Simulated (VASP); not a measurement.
**PbS: single point with PBE+D3(BJ)**

PbS:

```
CELL_PARAMETERS angstrom
0.00000 2.81149 2.81149
2.81149 0.00000 2.81149
2.81149 2.81149 0.00000
ATOMIC_POSITIONS crystal
Pb 0.00000 0.00000 0.00000
S 0.50000 0.50000 0.50000
```

* Program: VASP 6.6.1
* Task: single point
* Functional: PBE
* Dispersion: D3(BJ)
* Potentials or basis: VASP PAW PBE potentials, release 64 (Pb_d, S)
* Cutoff: 500 eV
* k mesh: 12 × 12 × 12
* Occupations: gaussian, width 0.03 eV
* Spin: no spin polarisation
* Dipole correction: no
* Further INCAR settings: ALGO = Normal; EDIFF = 1e-06; NBANDS = 17

```json
{
  "Pressure": "12.9 GPa",
  "Band gap on the k mesh": "0.38 eV",
  "Dispersion energy per atom": "-0.409 eV"
}
```

Levels at points of the mesh, in eV from the valence-band top:
| k point | band 7 | band 8 | band 9 | band 10 | band 11 | band 12 | band 13 | band 14 |
| --- | --- | --- | --- | --- | --- | --- | --- | --- |
| (0.00, 0.00, 0.00) | -5.59 | -2.93 | -2.93 | -2.93 | 5.80 | 5.80 | 5.80 | 6.37 |
| (0.50, 0.00, 0.00) | -9.84 | -2.38 | -2.38 | 0.00 | 0.38 | 1.64 | 1.64 | 8.95 |
| (0.50, 0.50, 0.00) | -7.39 | -6.59 | -4.48 | -4.48 | 3.20 | 6.23 | 6.43 | 6.43 |

Wall time 47 s on 1 thread of Intel Xeon 8481C, with other jobs on the host, peak memory 0.21 GiB.

Caveat: the cell stands under pressure; spin-orbit coupling is left out, which moves the levels of the heavy elements. A k mesh can miss the band edges.
